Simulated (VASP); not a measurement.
Runs of VASP 6.6.1 on TiAl3. It takes space group I4/mmm (No. 139, tetragonal). The conventional cell has a = 3.822 Å, b = 3.822 Å, c = 8.561 Å, α = 90.00°, β = 90.00°, γ = 90.00°. Within 3.6 Å of Ti (site symmetry 4/mmm) lie 12 Al at 2.70 to 2.87 Å. Within 3.6 Å of Al (site symmetry -4m2) lie 8 Al at 2.70 to 2.87 Å and 4 Ti at 2.87 Å. Al (site symmetry 4/mmm) has 4 Ti at 2.70 Å and 8 Al at 2.87 Å within 3.6 Å. 

```csv
level,gap on the mesh (eV),pressure (GPa),relaxed volume (Å³/atom)
PBE+D3(BJ),none,0.0,15.29
PBEsol+D4,none,0.0,15.32
PBEsol+D3(BJ),none,-0.1,(b)
PBEsol,none,0.1,15.58
PBE+D4,none,0.0,15.46
revPBE,none,0.0,(a)
```

Alike in all rows: task relaxation of cell and atoms; potentials or basis VASP PAW PBE potentials, release 64 (Ti_sv, Al); no spin polarisation; cell relaxed; k mesh 10 × 10 × 10; cutoff (eV) 600; smearing fermi-dirac 0.05 eV.

**Question.** Fill in the values left out.

**Answer.** (a) 16.17; (b) 15.01.

Caveats: the PAW data sets were made with another functional, which shifts forces and pressure a little (at least some runs).

A gap of «none» marks levels without a gap at the run's occupations.

Timing: 6 timed runs behind this (inputs of 4 atoms) needed 5 to 40 min of wall time each (median 17 min), on one MPI rank of AMD EPYC 9R45 (Zen 5) or Intel Xeon Platinum 8488C (Sapphire Rapids). For example: PBEsol cell relaxation, 5 min; PBEsol+D3(BJ) cell relaxation, 40 min. Each time covers all that its run computed. The hosts were shared, so the times are rough.
